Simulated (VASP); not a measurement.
Input of a VASP 6.6.1 run:

INCAR

```
SYSTEM = Li
PREC = Accurate
ENCUT = 520
EDIFF = 1E-7
ISMEAR = 0
SIGMA = 0.1
LREAL = .False.
LASPH = .True.
NELM = 100
ALGO = Normal
ISIF = 2
LWAVE = .False.
LCHARG = .True.
GGA = PE
LELF = .True.
LVHAR = .True.
NBANDS = 12
```

File KPOINTS:

```
Automatic mesh
0
Gamma
  12 12 14
  0 0 0
```

File POSCAR:

```
Li
1.0
    4.8744645481      0.0000000000      0.0000000000
   -2.4372322740      4.2214101285      0.0000000000
    0.0000000000      0.0000000000      2.8645616542
Li
3
Direct
    0.0000000000      0.0000000000      0.0000000000
    0.6666666667      0.3333333333      0.5000000000
    0.3333333333      0.6666666667      0.5000000000
```

Potentials or basis: VASP PAW PBE potentials, release 64 (Li_sv).

The run is started by

```bash
$ cat potpaw_PBE.64/Li_sv/POTCAR > POTCAR
$ mpirun -np 1 vasp_std > vasp.out
```

What does it give for the band gap on the k mesh?

Zero (an odd number of electrons rules out a gap without spin polarisation).

The PBE single point behind this (3 atoms in its input) needed 62 s (wall time) on one MPI rank of Intel Xeon Platinum 8488C (Sapphire Rapids). The host was shared with other jobs.
